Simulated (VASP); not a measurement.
Write the native input for VASP 6.6.1 that does the following.

- Task: relaxation of cell and atoms
- Functional: PBE
- Potentials or basis: VASP PAW PBE potentials, release 64 (Mo_sv, Se)
- Cutoff: 600 eV
- k mesh: 12 × 12 × 12
- Occupations: gaussian, width 0.1 eV
- Spin: collinear spin
- Starting moments: [2.0, 0.0] μB
- Hubbard terms: Mo d U = 4.38 eV
- Dipole correction: no
- Further INCAR settings: ALGO = Normal; EDIFF = 1e-06; IBRION = 2; EDIFFG = -0.01; NSW = 80; ISIF = 3

The structure of MoSe lies in POSCAR:

```
MoSe
1.0
    0.0000000000      3.1234514948      3.1234514948
    3.1234514948      0.0000000000      3.1234514948
    3.1234514948      3.1234514948      0.0000000000
Mo Se
1 1
Direct
    0.0000000000      0.0000000000      0.0000000000
    0.2500000000      0.2500000000      0.2500000000
```

The input as run:

INCAR

```
SYSTEM = MoSe
  ALGO = Normal
  EDIFF = 1E-6
  EDIFFG = -0.01
  ENCUT = 600
  GGA = PE
  IBRION = 2
  ISIF = 3
  ISMEAR = 0
  ISPIN = 2
  LASPH = .TRUE.
  LCHARG = .FALSE.
  LDAU = .TRUE.
  LDAUJ = 0 0
  LDAUL = 2 -1
  LDAUPRINT = 1
  LDAUTYPE = 2
  LDAUU = 4.38 0
  LMAXMIX = 4
  LORBIT = 11
  LREAL = .FALSE.
  LWAVE = .FALSE.
  MAGMOM = 2 0
  NELM = 150
  NSW = 80
  PREC = Accurate
  SIGMA = 0.1
```

KPOINTS

```
k-points
0
G
  12 12 12
  0 0 0
```

Potentials or basis: VASP PAW PBE potentials, release 64 (Mo_sv, Se).

Launch:

```console
$ cat potpaw_PBE.64/Mo_sv/POTCAR potpaw_PBE.64/Se/POTCAR > POTCAR
$ mpirun -np 1 vasp_std > vasp.out
```

It gave:

```
Relaxed volume                                        : 29.88 Å³/atom
Relaxed cell                                          : a = 4.388 Å, b = 4.388 Å, c = 4.388 Å, α = 60.00°, β = 60.00°, γ = 60.00°
Space group after relaxing (to 0.1 Å)                 : F-43m (No. 216)
Energy gained by relaxing                             : 1.8 meV/atom
Ionic steps                                           : 3
Pressure after relaxing                               : 0.0 GPa
Band gap on the k mesh                                : zero (filled and empty bands overlap)
Net moment                                            : 4.00 μB per cell
Site moments                                          : Mo +3.61; Se -0.20 μB
Valence electrons inside the program's atomic spheres : Mo 12.20; Se 3.86
```

Run time: 2.9 min on 1 thread of Intel(R) Xeon(R) 6975P-C (Granite Rapids) (shared host), peak memory 0.34 GiB.
